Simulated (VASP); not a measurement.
# Ga16SbAs15 (a cell with a defect) in VASP: notebook, part 2 of 2

VASP 6.6.1.

**3. Single point, PBE, collinear spin**

The input, INCAR:

```
PREC = Accurate ; ENCUT = 400
EDIFF = 1E-6 ; ISMEAR = 0
SIGMA = 0.01 ; LREAL = Auto
LASPH = T ; NELM = 200
ALGO = Normal ; ISIF = 2
LWAVE = F ; LCHARG = T
ISPIN = 2 ; MAGMOM = 0.01 0.01 0 0 0.01 0.03 0.01 0 0 0.01 0.01 0 0 0 0 0 0.04 0.04 0.01 0.01 0.04 0.04 0.01 0.01 0.04 0.04 0.01 0.01 0.02 0.01 0.02 0.09
LORBIT = 11 ; NUPDOWN = 1.0
GGA = PE ; LELF = T
LVHAR = T ; NBANDS = 170
NELECT = 287.0 ; GGA_COMPAT = F
```

The input, KPOINTS:

```
Automatic mesh
0
Gamma
  1 1 1
  0.25 0.25 0.25
```

The input, POSCAR:

```
Ga16SbAs15
1.0
   -5.6649742041      5.6649742041     -5.6649742041
    5.6649742041      5.6649742041      5.6649742041
    5.6649742041     -5.6649742041     -5.6649742041
Ga As Sb
16 15 1
Direct
   -0.0155273256     -0.0148955212     -0.0120327715
   -0.0005716071      0.2510794915      0.7530294527
    0.0033801899      0.5038471791      0.5016902022
   -0.0022376876      0.7508385656      0.2489681421
    0.2504164318     -0.0002543440      0.7530817961
    0.2508789881      0.2507852447      0.5209420169
    0.2502945331      0.5164648472      0.2534001944
    0.2504383339      0.7532179243     -0.0001817921
    0.5033995623      0.0035037370      0.5017919339
    0.5169726966      0.2510997310      0.2543853592
    0.5016103517      0.5021904341      0.0042713970
    0.4977332041      0.7510786459      0.7488915611
    0.7503613159     -0.0018672655      0.2488902946
    0.7525817409      0.2510975156     -0.0000869272
    0.7507971778      0.4986035547      0.7492734869
    0.7481510149      0.7489001958      0.4976605103
   -0.0015842332     -0.0009563122      0.7457643520
   -0.0029982907      0.2509787447      0.4994673967
   -0.0024081388      0.5032964362      0.2499853097
   -0.0016277324      0.7460822780     -0.0019970547
    0.2505750916     -0.0026903535      0.4998979312
    0.2504896482      0.5032358731     -0.0023308040
    0.2505093811      0.7507743357      0.7502642190
    0.5027022496     -0.0019554929      0.2501316274
    0.5022753606      0.2510085372     -0.0020765684
    0.5041849541      0.5046875695      0.7534202161
    0.5031331231      0.7558873246      0.5027236061
    0.7451274470     -0.0012849274     -0.0023345444
    0.7501955493      0.2510703046      0.7501787778
    0.7559309539      0.5041802474      0.5032062822
    0.7508370586      0.7513012483      0.2504851896
    0.2505922146      0.2509902724      0.2470179188
```

Potentials or basis: VASP PAW PBE potentials, release 64 (Ga_d, As, Sb).

The run is started by

```bash
> cat potpaw_PBE.64/Ga_d/POTCAR potpaw_PBE.64/As/POTCAR potpaw_PBE.64/Sb/POTCAR > POTCAR
> mpirun -np 1 vasp_std > vasp.out
```

OUTCAR:

```text
PREC = Accurate
   ENCUT = 400
   EDIFF = 1E-6
   ISMEAR = 0
   LREAL = Auto
   LASPH = T
   NELM = 200
   ISIF = 2
   ISPIN = 2
   LORBIT = 11
   NUPDOWN = 1.0
   GGA = PE
   NELECT = 287.0

 ion  position               nearest neighbor table
   1  0.984  0.985  0.988-  20 2.43  28 2.43  17 2.47  32 2.59
   2  0.999  0.251  0.753-  29 2.44  17 2.45  22 2.45  18 2.48
   3  0.003  0.504  0.502-  23 2.43  30 2.43  19 2.45  18 2.45
   4  0.998  0.751  0.249-  31 2.43  19 2.43  20 2.45  21 2.45
   5  0.250  1.000  0.753-  23 2.43  25 2.45  17 2.45  21 2.48
   6  0.251  0.251  0.521-  21 2.43  26 2.43  18 2.43  32 2.69
[... 24 lines left out ...]
  31  0.751  0.751  0.250-  13 2.43   4 2.43  11 2.44  16 2.44
  32  0.251  0.251  0.247-   7 2.59   1 2.59  10 2.59   6 2.69

  LATTYP: Found a body centered cubic cell.
 ALAT       =    11.3299484082

  Lattice vectors:

 A1 = (  -5.6649742041,   5.6649742041,  -5.6649742041)
 A2 = (   5.6649742041,   5.6649742041,   5.6649742041)
 A3 = (   5.6649742041,  -5.6649742041,  -5.6649742041)

[... 562 lines left out ...]
  external PRESSURE =      23.2613266 kB  Pullay stress =       0.0000000 kB

 VOLUME and BASIS-vectors are now :
 -----------------------------------------------------------------------------
  energy-cutoff  :      400.00
  volume of cell :      727.20
      direct lattice vectors                 reciprocal lattice vectors
    -5.664974204  5.664974204 -5.664974204     0.000000000  0.088261655 -0.088261655
     5.664974204  5.664974204  5.664974204     0.088261655  0.088261655  0.000000000
     5.664974204 -5.664974204 -5.664974204     0.088261655  0.000000000 -0.088261655

 POSITION                                       TOTAL-FORCE (eV/Angst)
 -----------------------------------------------------------------------------------
      5.60039      5.56079     -5.59323        -0.006539      0.008851      0.009424
      0.02652      2.81820     -8.50527        -0.010268      0.007956      0.010303
      5.67719      0.03137     -0.00693        -0.001195     -0.004209      0.003684
      0.01158      8.49538     -2.80921         0.003609      0.007920      0.003014
      8.51112      2.81595     -0.02126        -0.001206      0.006809      0.009118
      2.95059     -0.10921     -2.95165        -0.001928      0.009925      0.024449
[... 24 lines left out ...]
      1.42162      7.09058     -1.41636         0.003918     -0.001399     -0.006150
      1.40161      1.44210     -1.39710        -0.004094     -0.009342     -0.007682
 -----------------------------------------------------------------------------------
    total drift:                                0.008011      0.042741      0.009204

  FREE ENERGIE OF THE ION-ELECTRON SYSTEM (eV)
  ---------------------------------------------------
  free  energy   TOTEN  =      -131.8406618762 eV

  energy  without entropy=     -131.8406618762  energy(sigma->0) =     -131.84066188

 total charge

# of ion       s       p       d       tot
------------------------------------------
    1        0.874   0.819   9.990  11.682
    2        0.868   0.795   9.993  11.656
    3        0.865   0.811   9.997  11.672
    4        0.865   0.811   9.997  11.673
    5        0.868   0.796   9.993  11.657
    6        0.881   0.797   9.987  11.665
[... 24 lines left out ...]
   31        1.196   1.624   0.031   2.851
   32        1.119   1.382   0.027   2.528
--------------------------------------------------
tot         32.974  38.487 160.387 231.848

 magnetization (x)

# of ion       s       p       d       tot
------------------------------------------
    1       -0.001   0.010   0.004   0.013
    2       -0.001   0.013   0.004   0.015
    3       -0.001   0.002   0.001   0.002
    4       -0.001   0.001   0.001   0.002
    5       -0.001   0.012   0.004   0.015
    6       -0.001   0.034   0.007   0.040
[... 24 lines left out ...]
   31        0.000   0.015   0.000   0.015
   32        0.001   0.102   0.001   0.105
--------------------------------------------------
tot         -0.007   0.557   0.045   0.594
```

OSZICAR:

```text
N       E                     dE             d eps       ncg     rms          rms(c)
DAV:   1     0.309348759599E+04    0.30935E+04   -0.10012E+05   680   0.204E+03
DAV:   2     0.532333664099E+03   -0.25612E+04   -0.24907E+04   720   0.583E+02
DAV:   3    -0.678688894217E+02   -0.60020E+03   -0.55904E+03   832   0.200E+02
DAV:   4    -0.129360382497E+03   -0.61491E+02   -0.59579E+02   800   0.613E+01
DAV:   5    -0.134152723781E+03   -0.47923E+01   -0.47763E+01   920   0.179E+01    0.123E+01
DAV:   6    -0.132090212047E+03    0.20625E+01   -0.52139E+00   968   0.129E+01    0.707E+00
DAV:   7    -0.131803013694E+03    0.28720E+00   -0.30787E+00   776   0.500E+00    0.209E+00
DAV:   8    -0.131817164372E+03   -0.14151E-01   -0.46367E-01   736   0.618E+00    0.101E+00
DAV:   9    -0.131834605238E+03   -0.17441E-01   -0.12197E-01   784   0.202E+00    0.408E-01
DAV:  10    -0.131838079399E+03   -0.34742E-02   -0.23179E-02   776   0.103E+00    0.173E-01
DAV:  11    -0.131839635936E+03   -0.15565E-02   -0.54795E-03   824   0.545E-01    0.104E-01
DAV:  12    -0.131840400050E+03   -0.76411E-03   -0.17272E-03   752   0.416E-01    0.379E-02
DAV:  13    -0.131840620405E+03   -0.22035E-03   -0.71319E-04   800   0.182E-01    0.161E-02
DAV:  14    -0.131840649200E+03   -0.28795E-04   -0.24715E-04   768   0.137E-01    0.811E-03
DAV:  15    -0.131840655959E+03   -0.67595E-05   -0.78310E-05   760   0.792E-02    0.380E-03
DAV:  16    -0.131840661579E+03   -0.56197E-05   -0.56597E-05   960   0.308E-02    0.321E-03
DAV:  17    -0.131840661876E+03   -0.29740E-06   -0.16003E-06   440   0.119E-02
   1 F= -.13184066E+03 E0= -.13184066E+03  d E =-.367145E-16  mag=     1.0000
```

Run time: 15 min. Hardware: 1 thread of Intel Xeon 8259CL, shared host; peak memory 0.8 GiB.

What came out:

```yaml
Free_energy: -131.8407 eV
Largest_force: 0.026 eV/Å
Net_moment: 1.00 μB per cell
Site_moments: Ga +0.01, +0.00, +0.04 (each value once); As +0.04, +0.01, +0.02 (each value once); Sb +0.10 μB
Valence_electrons_inside_the_program's_atomic_spheres: Ga 11.68, 11.66, 11.67 (each value once); As 2.83, 2.85 (each value once); Sb 2.53
```

Forces in eV/Å, atoms in the order of the input:
```
Ga  -0.007  0.009  0.009
Ga  -0.010  0.008  0.010
Ga  -0.001 -0.004  0.004
Ga   0.004  0.008  0.003
Ga  -0.001  0.007  0.009
Ga  -0.002  0.010  0.024
Ga   0.002  0.012  0.008
Ga  -0.001  0.000 -0.001
Ga   0.005 -0.002  0.011
Ga  -0.003  0.006  0.021
Ga  -0.009  0.007  0.007
Ga  -0.005 -0.003  0.000
Ga   0.000  0.005  0.006
Ga  -0.001 -0.004  0.005
Ga  -0.006 -0.003  0.003
Ga  -0.003  0.006 -0.005
As   0.001 -0.013 -0.003
As   0.010 -0.007 -0.012
As  -0.002 -0.009 -0.006
As  -0.003 -0.008 -0.001
As  -0.002 -0.009 -0.013
As   0.003 -0.009 -0.008
As   0.007  0.011 -0.006
As  -0.005 -0.006 -0.010
As   0.004  0.000 -0.015
As   0.014  0.001 -0.012
As  -0.002 -0.007 -0.002
As   0.003 -0.001 -0.001
As   0.009  0.004 -0.004
As   0.004  0.003 -0.006
As   0.004 -0.001 -0.006
Sb  -0.004 -0.009 -0.008
```

Caveat: the k points lie up to 0.78 Å⁻¹ apart; the cell carries a net charge on a neutralising background, which shifts energy and pressure; the cell is charged against a uniform background, so pressure and absolute levels hang on convention; the total moment is fixed, so each spin has its own Fermi level and the state may be an excited one.
